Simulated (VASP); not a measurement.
# Rb (Im-3m) in VASP: single point with LDA

Aim: the single point of Rb with LDA.

All numbers are computed with VASP 6.6.1; they aren't measurements. Logs are shortened: lines on timing, memory, paths and dates and some standing lists are left out, and cuts for length are marked.

### 1 The cell of the first run

The structure is cubic, space group Im-3m (No. 229). Conventional cell: a = 4.788 Å, b = 4.788 Å, c = 4.788 Å, α = 90.00°, β = 90.00°, γ = 90.00°. Within 5.4 Å of Rb (site symmetry m-3m) lie 14 Rb at 4.15 to 4.79 Å.

### 2 Single point, LDA

Contents of INCAR:

```
  PREC = Accurate
  ENCUT = 500
  EDIFF = 1E-6
  ISMEAR = -1
  SIGMA = 0.1
  LREAL = False
  LASPH = True
  NELM = 120
  ALGO = Normal
  ISIF = 2
  LWAVE = False
  LCHARG = False
  NBANDS = 10
  GGA_COMPAT = False
```

Contents of KPOINTS:

```
Automatic mesh
0
Gamma
  11 11 11
```

Contents of POSCAR:

```
Rb
1.0
   -2.3939341611      2.3939341611      2.3939341611
    2.3939341611     -2.3939341611      2.3939341611
    2.3939341611      2.3939341611     -2.3939341611
Rb
1
Direct
    0.0000000000      0.0000000000      0.0000000000
```

Potentials or basis: VASP PAW LDA potentials, release 64 (Rb_sv).

Launch:

```bash
$ cat potpaw_LDA.64/Rb_sv/POTCAR > POTCAR
$ mpirun -np 1 vasp_std > vasp.out
```

OUTCAR:

```text
PREC = Accurate
   ENCUT = 500
   EDIFF = 1E-6
   ISMEAR = -1
   LREAL = False
   LASPH = True
   NELM = 120
   ISIF = 2

 ion  position               nearest neighbor table
   1  0.000  0.000  0.000-

  LATTYP: Found a body centered cubic cell.
 ALAT       =     4.7878683222

  Lattice vectors:

 A1 = (  -2.3939341611,   2.3939341611,   2.3939341611)
 A2 = (   2.3939341611,  -2.3939341611,   2.3939341611)
 A3 = (   2.3939341611,   2.3939341611,  -2.3939341611)

Analysis of symmetry for initial positions (statically):
=====================================================================
 Subroutine PRICEL returns:
 Original cell was already a primitive cell.

 Routine SETGRP: Setting up the symmetry group for a
 body centered cubic supercell.

 Subroutine GETGRP returns: Found 48 space group operations
 (whereof 48 operations were pure point group operations)
 out of a pool of 48 trial point group operations.

The static configuration has the point symmetry O_h .

Analysis of symmetry for dynamics (positions and initial velocities):
=====================================================================
 Subroutine PRICEL returns:
 Original cell was already a primitive cell.

 Routine SETGRP: Setting up the symmetry group for a
 body centered cubic supercell.

 Subroutine GETGRP returns: Found 48 space group operations
 (whereof 48 operations were pure point group operations)
 out of a pool of 48 trial point group operations.

The dynamic configuration has the point symmetry O_h .

 Subroutine INISYM returns: Found 48 space group operations
 (whereof 48 operations are pure point group operations),
 and found     1 'primitive' translations

----------------------------------------------------------------------------------------

                                     Primitive cell

  volume of cell :      54.8778

  direct lattice vectors                    reciprocal lattice vectors
    -2.393934161  2.393934161  2.393934161     0.000000000  0.208861216  0.208861216
     2.393934161 -2.393934161  2.393934161     0.208861216  0.000000000  0.208861216
     2.393934161  2.393934161 -2.393934161     0.208861216  0.208861216  0.000000000

  length of vectors
     4.146415597  4.146415597  4.146415597     0.295374364  0.295374364  0.295374364

  position of ions in fractional coordinates (direct lattice)
     0.000000000  0.000000000  0.000000000

  ion indices of the primitive-cell ions
   primitive index   ion index
                 1           1

----------------------------------------------------------------------------------------

 KPOINTS: Automatic mesh

Automatic generation of k-mesh.
 Grid dimensions read from file:
 generate k-points for:   11   11   11

 Generating k-lattice:

  Cartesian coordinates                     Fractional coordinates (reciprocal lattice)
     0.000000000  0.018987383  0.018987383     0.090909091  0.000000000  0.000000000
     0.018987383  0.000000000  0.018987383     0.000000000  0.090909091  0.000000000
     0.018987383  0.018987383  0.000000000     0.000000000  0.000000000  0.090909091

  Length of vectors
     0.026852215  0.026852215  0.026852215

  Shift w.r.t. Gamma in fractional coordinates (k-lattice)
     0.000000000  0.000000000  0.000000000

 Subroutine IBZKPT returns following result:
 ===========================================

 Found     56 irreducible k-points:

 Following reciprocal coordinates:
            Coordinates               Weight
  0.000000  0.000000  0.000000      1.000000
  0.090909  0.000000  0.000000     12.000000
  0.181818  0.000000  0.000000     12.000000
  0.272727  0.000000  0.000000     12.000000
  0.363636  0.000000  0.000000     12.000000
  0.454545  0.000000  0.000000     12.000000
[... 16 lines left out ...]
  0.272727  0.181818  0.090909     48.000000
  0.363636  0.181818  0.090909     24.000000
 [... further k-points ...]
   k-points           NKPTS =     56   k-points in BZ     NKDIM =     56   number of bands    NBANDS=     10
   number of dos      NEDOS =    301   number of ions     NIONS =      1
   total plane-waves  NPLWV =  27000
   dimension x,y,z NGX =    30 NGY =   30 NGZ =   30
   dimension x,y,z NGXF=    60 NGYF=   60 NGZF=   60
   ions per type =               1
   NGX,Y,Z   is equivalent  to a cutoff of  12.03, 12.03, 12.03 a.u.
   NGXF,Y,Z  is equivalent  to a cutoff of  24.06, 24.06, 24.06 a.u.
 SYSTEM =  unknown system
   PREC   = accura    normal or accurate (medium, high low for compatibility)
   ISTART =      0    job   : 0-new  1-cont  2-samecut
   ICHARG =      2    charge: 1-file 2-atom 10-const
   ISPIN  =      1    spin polarized calculation?
   LNONCOLLINEAR =      F non collinear calculations
   LSORBIT =      F    spin-orbit coupling
   LASPH  =      T    aspherical Exc in radial PAW
   ENCUT  =  500.0 eV  36.75 Ry    6.06 a.u.   7.56  7.56  7.56*2*pi/ulx,y,z
   NELM   =    120;   NELMIN=  2; NELMDL= -5     # of ELM steps
   EDIFF  = 0.1E-05   stopping-criterion for ELM
   LREAL  =      F    real-space projection
   EDIFFG = 0.1E-04   stopping-criterion for IOM
   NSW    =      0    number of steps for IOM
   IBRION =     -1    ionic relax: 0-MD 1-quasi-New 2-CG
   NFREE  =      0    steps in history (QN), initial steepest desc. (CG)
   ISIF   =      2    stress and relaxation
   ISYM   =      2    0-nonsym 1-usesym 2-fastsym
   POTIM  = 0.5000    time-step for ionic-motion
   TEBEG  =    0.0;   TEEND  =   0.0 temperature during run
   PSTRESS=    0.0 pullay stress
   NELECT =       9.0000    total number of electrons
   NUPDOWN=      -1.0000    fix difference up-down
   EMIN   =  10.00;   EMAX   =-10.00  energy-range for DOS
   EFERMI =   0.00;   METHOD = LEGACY
   ISMEAR =    -1;   SIGMA  =   0.10  broadening in eV -4-tet -1-fermi 0-gaus
   EFERMI_NEDOS =   21; number of points for ismear=-14 and -15
   IALGO  =     38    algorithm
   IMIX   =      4    mixing-type and parameters
     AMIX     =   0.40;   BMIX     =  1.00
     AMIX_MAG =   1.60;   BMIX_MAG =  1.00
  volume/ion in A,a.u.               =      54.88       370.33
  Fermi-wavevector in a.u.,A,eV,Ry     =   0.896101  1.693385 10.925429  0.802996
  Thomas-Fermi vector in A             =   2.018516
   LORBIT       =      0    0 simple, 1 ext, 2 COOP (PROOUT), +10 PAW based schemes
   GGA     = CA    functional components
   LHFCALC =     F    Hartree Fock is set to
   AEXX    =    0.0000 exact exchange contribution
   IVDW    =     0    specifies the selected vdW correction
   LEPSILON=     F    determine dielectric tensor
   LRPA    =     F    only Hartree local field effects (RPA)
 non-spin polarized calculation
  energy-cutoff  :      500.00
  volume of cell :       54.88
 maximum number of plane-waves:      1433
   NGX = 15   NGY = 15   NGZ = 15

 number of electron       9.0000000 magnetization

 Free energy of the ion-electron system (eV)
  ---------------------------------------------------
  ext. energy  EPLUGINS =         0.00000000
  ---------------------------------------------------
  free energy    TOTEN  =        -0.95040239 eV

  energy without entropy =       -0.92313982  energy(sigma->0) =       -0.93677111

 E-fermi :   1.2240     XC(G=0):  -7.1361

 val. band max:        1.0812367305   @ k =   0.4545   0.0000   0.0000
 cond. band min:       1.2324249808   @ k =  -0.4545   0.4545   0.0909
 fundamental gap:      0.1511882503
 Fermi energy:         1.2239592437

 k-point     1 :       0.0000    0.0000    0.0000
  band No.  band energies     occupation
      1     -27.4661      2.00000
      2     -11.4175      2.00000
      3     -11.4175      2.00000
      4     -11.4175      2.00000
      5      -1.4779      2.00000
      6       5.1884      0.00000
      7       5.1884      0.00000
      8       5.1884      0.00000
      9       6.6325      0.00000
     10       6.6325      0.00000

 k-point     2 :       0.0909    0.0000    0.0000
  band No.  band energies     occupation
      1     -27.4627      2.00000
      2     -11.4604      2.00000
      3     -11.4297      2.00000
      4     -11.4179      2.00000
      5      -1.3137      2.00000
      6       5.0011      0.00000
      7       5.0216      0.00000
      8       5.3524      0.00000
      9       6.3452      0.00000
     10       6.5883      0.00000

 k-point     3 :       0.1818    0.0000    0.0000
  band No.  band energies     occupation
      1     -27.4536      2.00000
      2     -11.5723      2.00000
      3     -11.4624      2.00000
      4     -11.4191      2.00000
      5      -0.8514      2.00000
      6       4.4052      0.00000
      7       4.5909      0.00000
      8       5.8365      0.00000
      9       6.2573      0.00000
     10       6.5408      0.00000

 k-point     4 :       0.2727    0.0000    0.0000
  band No.  band energies     occupation
      1     -27.4416      2.00000
      2     -11.7119      2.00000
      3     -11.5046      2.00000
      4     -11.4207      2.00000
      5      -0.1791      2.00000
      6       3.6674      0.00000
      7       4.1723      0.00000
      8       6.4662      0.00000
      9       6.6171      0.00000
     10       6.6186      0.00000
[... 222 lines left out ...]
 k-point    22 :       0.1818    0.1818    0.0909
  band No.  band energies     occupation
      1     -27.4298      2.00000
      2     -11.8012      2.00000
      3     -11.5411      2.00000
      4     -11.4828      2.00000
      5       0.7942      1.97317
      6       3.1747      0.00000
      7       3.3978      0.00000
      8       6.8621      0.00000
      9       7.2324      0.00000
     10       7.4450      0.00000

 k-point    23 :       0.2727    0.1818    0.0909
  band No.  band energies     occupation
      1     -27.4234      2.00000
      2     -11.8238      2.00000
      3     -11.6058      2.00000
      4     -11.4952      2.00000
      5       1.5252      0.09378
      6       2.8370      0.00000
      7       3.1957      0.00000
      8       6.8293      0.00000
      9       7.2510      0.00000
     10       7.6613      0.00000

 k-point    24 :       0.3636    0.1818    0.0909
  band No.  band energies     occupation
      1     -27.4210      2.00000
      2     -11.8249      2.00000
      3     -11.6381      2.00000
      4     -11.4987      2.00000
      5       1.9221      0.00186
      6       2.6556      0.00000
      7       3.1210      0.00000
      8       6.5466      0.00000
      9       7.5487      0.00000
     10       7.5605      0.00000

 [... further k-points ...]

------------------------ aborting loop because EDIFF is reached ----------------------------------------

  FORCE on cell =-STRESS in cart. coord.  units (eV):
  Direction    XX          YY          ZZ          XY          YZ          ZX
  --------------------------------------------------------------------------------------
  -------------------------------------------------------------------------------------
  Total        0.7851692      0.7851692      0.7851692      0.0000000      0.0000000     -0.0000000
  in kB       22.9233063     22.9233063     22.9233063      0.0000000      0.0000000     -0.0000000
  external PRESSURE =      22.9233063 kB  Pullay stress =       0.0000000 kB

 VOLUME and BASIS-vectors are now :
 -----------------------------------------------------------------------------
  energy-cutoff  :      500.00
  volume of cell :       54.88
      direct lattice vectors                 reciprocal lattice vectors
    -2.393934161  2.393934161  2.393934161     0.000000000  0.208861216  0.208861216
     2.393934161 -2.393934161  2.393934161     0.208861216  0.000000000  0.208861216
     2.393934161  2.393934161 -2.393934161     0.208861216  0.208861216  0.000000000

 POSITION                                       TOTAL-FORCE (eV/Angst)
 -----------------------------------------------------------------------------------
      0.00000      0.00000      0.00000         0.000000      0.000000      0.000000
 -----------------------------------------------------------------------------------
    total drift:                               -0.000000     -0.000000      0.000000

  FREE ENERGIE OF THE ION-ELECTRON SYSTEM (eV)
  ---------------------------------------------------
  free  energy   TOTEN  =        -0.9504023909 eV

  energy  without entropy=       -0.9231398244  energy(sigma->0) =       -0.93677111
```

Run time: 20 s. Hardware: 1 thread of Intel Xeon (Emerald Rapids), shared host; peak memory 0.16 GiB.

Results:

```yaml
Free_energy: -0.9504 eV
Pressure: 2.3 GPa
Band_gap_on_the_k_mesh: zero (an odd number of electrons rules out a gap without spin polarisation)
```

The gap in the log of VASP goes by the Fermi energy; the results here count the filled bands.